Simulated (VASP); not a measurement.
Input of a VASP 6.6.1 run:

Contents of INCAR:

```
PREC = Accurate
ENCUT = 520
EDIFF = 1E-6
ISMEAR = 0
SIGMA = 0.1
LREAL = Auto
LASPH = True
NELM = 80
ALGO = Fast
ISIF = 2
LWAVE = False
LCHARG = False
LDIPOL = True
IDIPOL = 3
DIPOL = 0.5 0.5 0.497
GGA = PS
NBANDS = 110
```

File KPOINTS:

```
Automatic mesh
0
Gamma
  10 7 1
```

File POSCAR:

```
NiGe
1.0
    3.4400167570      0.0000000000      0.0000000000
    0.0000000000      5.3107948293      0.0000000000
    0.0000000000      0.0000000000     25.9018652880
Ni Ge
8 8
Direct
    0.2500000000      0.9929865330      0.2895544362
    0.2500000000      0.4929865330      0.3166438570
    0.7500000000      0.5070134670      0.4003429337
    0.7500000000      0.0070134670      0.4274323546
    0.2500000000      0.9929865330      0.5111314313
    0.2500000000      0.4929865330      0.5382208521
    0.7500000000      0.5070134670      0.6219199288
    0.7500000000      0.0070134670      0.6490093497
    0.7500000000      0.1883574517      0.3389067196
    0.2500000000      0.8116425483      0.3780800712
    0.2500000000      0.3116425483      0.4496952171
    0.7500000000      0.6883574517      0.4888685687
    0.7500000000      0.1883574517      0.5604837147
    0.2500000000      0.8116425483      0.5996570663
    0.2500000000      0.3116425483      0.6712722122
    0.7500000000      0.6883574517      0.7104455638
```

Potentials or basis: VASP PAW PBE potentials, release 64 (Ni, Ge_d).

The run is started by

```console
$ cat potpaw_PBE.64/Ni/POTCAR potpaw_PBE.64/Ge_d/POTCAR > POTCAR
$ mpirun -np 1 vasp_std > vasp.out
```

(1) Predict the largest force.

(2) Predict the band gap on the k mesh.

Answers

(1) 1.621 eV/Å.

(2) zero (bands 96 and 97 overlap by 1.26 eV).

Caveat: the PAW data sets were made with another functional, which shifts forces and pressure a little.

The PBEsol single point behind this (16 atoms in its input) took 79 min of wall time on one MPI rank of virtual AMD Turin. The host was shared with other jobs.
